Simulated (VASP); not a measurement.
Set up this calculation in VASP 6.6.1, as the native input.

* Task: single point
* Functional: LDA
* Potentials or basis: VASP PAW LDA potentials, release 64 (Hf_pv, Sc_sv)
* Cutoff: 520 eV
* k mesh: 10 × 10 × 6
* Occupations: fermi-dirac, width 0.03 eV
* Spin: collinear spin
* Starting moments: [0.9, 0.9] μB
* Fixed moment: 1.8 μB
* Dipole correction: no
* Further INCAR settings: ALGO = Normal; EDIFF = 1e-07; NBANDS = 22

The structure of HfSc lies in POSCAR:

```
HfSc
1.0
    3.2401204000      0.0000000000      0.0000000000
   -1.6200602000      2.8060265777      0.0000000000
    0.0000000000      0.0000000000      5.1041293100
Hf Sc
1 1
Direct
    0.6666666667      0.3333333333      0.5000000000
    0.3333333333      0.6666666667      0.0000000000
```

These files were run (other wordings do the same):

INCAR

```
ALGO     = Normal         # electronic algorithm
EDIFF    = 1E-7           # SCF threshold, eV
ENCUT    = 520            # plane-wave cutoff, eV
ISIF     = 2              # what is computed and relaxed
ISMEAR   = -1             # smearing method
ISPIN    = 2              # spin polarisation
LASPH    = True           # aspherical terms in the spheres
LCHARG   = False          # write CHGCAR
LMAXMIX  = 4              # l up to which the mixer works
LORBIT   = 11             # projections on sites
LREAL    = False          # projectors in reciprocal space
LWAVE    = False          # write WAVECAR
MAGMOM   = 0.9 0.9        # initial moments
NBANDS   = 22             # bands
NELM     = 150            # most SCF steps
NUPDOWN  = 1.8            # fixed moment
PREC     = Accurate       # precision mode
SIGMA    = 0.03           # smearing width, eV
```

KPOINTS

```
k-points
0
Gamma
  10 10 6
```

Potentials or basis: VASP PAW LDA potentials, release 64 (Hf_pv, Sc_sv).

Run with:

```sh
$ cat potpaw_LDA.64/Hf_pv/POTCAR potpaw_LDA.64/Sc_sv/POTCAR > POTCAR
$ mpirun -np 1 vasp_std > vasp.out
```

Results of the run:

The pressure is -5.0 GPa. The net moment is 1.80 μB per cell and the site moments are Hf +0.66; Sc +0.50 μB. The valence electrons inside the program's atomic spheres are Hf 8.26; Sc 9.49.

Caveat: the cell stands under tension; the total moment is fixed, so each spin has its own Fermi level and the state may be an excited one.

It took 77 s on 1 thread of AMD EPYC 7R13 Processor (Zen 3), with other jobs on the host, peak memory 0.19 GiB.
